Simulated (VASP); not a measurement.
Mn: single point with PBE

Crystal: Mn.

```xyz
2
Lattice="2.0737 0.0000 0.0000 -1.0369 1.7959 0.0000 0.0000 0.0000 3.3346" Properties=species:S:1:pos:R:3 pbc="T T T"
Mn    0.0000    1.1973    0.8337
Mn    1.0369    0.5986    2.5010
```

```json
{
  "Program": "VASP 6.6.1",
  "Task": "single point",
  "Functional": "PBE",
  "Potentials or basis": "VASP PAW PBE potentials, release 64 (Mn_pv)",
  "Cutoff": "520 eV",
  "k mesh": "17 × 17 × 9",
  "Occupations": "fermi-dirac, width 0.05 eV",
  "Spin": "no spin polarisation",
  "Dipole correction": "no",
  "Further INCAR settings": "ALGO = Normal; EDIFF = 1e-06; NBANDS = 20"
}
```

```yaml
Pressure: 495.3 GPa
Band_gap_on_the_k_mesh: zero (band 13 reaches 22.73 eV, above the bottom of band 14 at 18.57 eV)
```

Stress tensor (GPa, compression positive):
```
494.70   0.00   0.00
  0.00 494.70   0.00
  0.00   0.00 496.37
```

Levels at points of the mesh, in eV from the Fermi level:
```
           k point  band 10  band 11  band 12  band 13  band 14  band 15  band 16  band 17
(0.00, 0.00, 0.00)    -2.44    -2.32    -1.32    -1.32    -0.28    -0.28     3.15     3.15
```

Wall time 22 s on 1 thread of Intel Xeon 6975P-C, with other jobs on the host, peak memory 0.15 GiB.

Caveat: the run has no spin polarisation. Spin polarisation is off, so any magnetic state and its effect on volume and gap are missing.
